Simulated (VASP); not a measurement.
# SnTe: single point with PBEsol

The system is SnTe.

```
Te Sn
1.0
     0.00000    3.18205    3.18205
     3.18205    0.00000    3.18205
     3.18205    3.18205    0.00000
Te Sn
1 1
Direct
  0.50000 0.50000 0.50000
  0.00000 0.00000 0.00000
```

- Program: VASP 6.6.1
- Task: single point
- Functional: PBEsol
- Potentials or basis: VASP PAW PBE potentials, release 64 (Te, Sn_d)
- Cutoff: 500 eV
- k mesh: 11 × 11 × 11
- Occupations: fermi-dirac, width 0.05 eV
- Spin: no spin polarisation
- Dipole correction: no
- Further INCAR settings: ALGO = Normal; EDIFF = 1e-06; NBANDS = 17

The pressure is -1.6 GPa.

Levels at points of the mesh, in eV from the Fermi level:
| k point | band 8 | band 9 | band 10 | band 11 | band 12 | band 13 |
| --- | --- | --- | --- | --- | --- | --- |
| (0.00, 0.00, 0.00) | -2.05 | -2.05 | -2.05 | 3.27 | 3.27 | 3.27 |

It took 38 s on 1 thread of Intel Xeon 8481C (shared host), peak memory 0.23 GiB.

Caveat: this odd mesh misses L, so gap, dielectric constants and Born charges aren't listed; the PAW data sets were made with another functional, which shifts forces and pressure a little; spin-orbit coupling is left out, which moves the levels of the heavy elements.
